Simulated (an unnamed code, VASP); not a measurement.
## One calculation of RbHg, two programs

```
CELL_PARAMETERS angstrom
0.00000 4.10052 4.10052
4.10052 0.00000 4.10052
4.10052 4.10052 0.00000
ATOMIC_POSITIONS crystal
Rb 0.50000 0.50000 0.50000
Rb 0.75000 0.75000 0.75000
Hg 0.00000 0.00000 0.00000
Hg 0.25000 0.25000 0.25000
```

Change from the starting cell: species swapped into the NaTl type (Fd-3m, No. 227).

Alike in both runs: task relaxation of cell and atoms; functional PBE; k mesh 10 × 10 × 10; occupations gaussian, width 0.1 eV; no spin polarisation.

```csv
,VASP,unnamed code
version,VASP 6.6.1,unnamed code
potentials or method,"VASP PAW PBE potentials, release 64 (Rb_sv, Hg), cutoff 600 eV","scalar-relativistic, plane waves, PAW"
valence electrons in the cell,42,58
```

```tsv
	VASP	unnamed code	unnamed code less VASP
gap on the k mesh at the Fermi level, each at its own relaxed structure (eV)	none	none	-
relaxed volume (Å³/atom)	43.10	42.95	-0.147
relaxed cell length with the largest relative difference (Å)	6.247	6.240	-0.0071
```

A gap of «none» marks a metal or a gap that the smearing closes. VASP's potentials hold 42 valence electrons a cell and the unnamed code's 58, so a difference there can come from the potentials and not from the codes.

Neither program's run includes spin-orbit coupling. Noted on VASP's run: the volume moved by over 15 %.

Run times:

- unnamed code: 162 s of wall time on 1 thread of an Arm Neoverse N1, started by `dft run input.yaml --threads 1 --pin off --max-ram 2560MiB --backend cpu --events-out ev --progress --plain --runs-dir out`.

Each run was timed once on a shared host, so it is rough. The unnamed code's time covers its whole relaxation, of 6 steps. The unnamed code was a development build. These times show the scale of the cost.
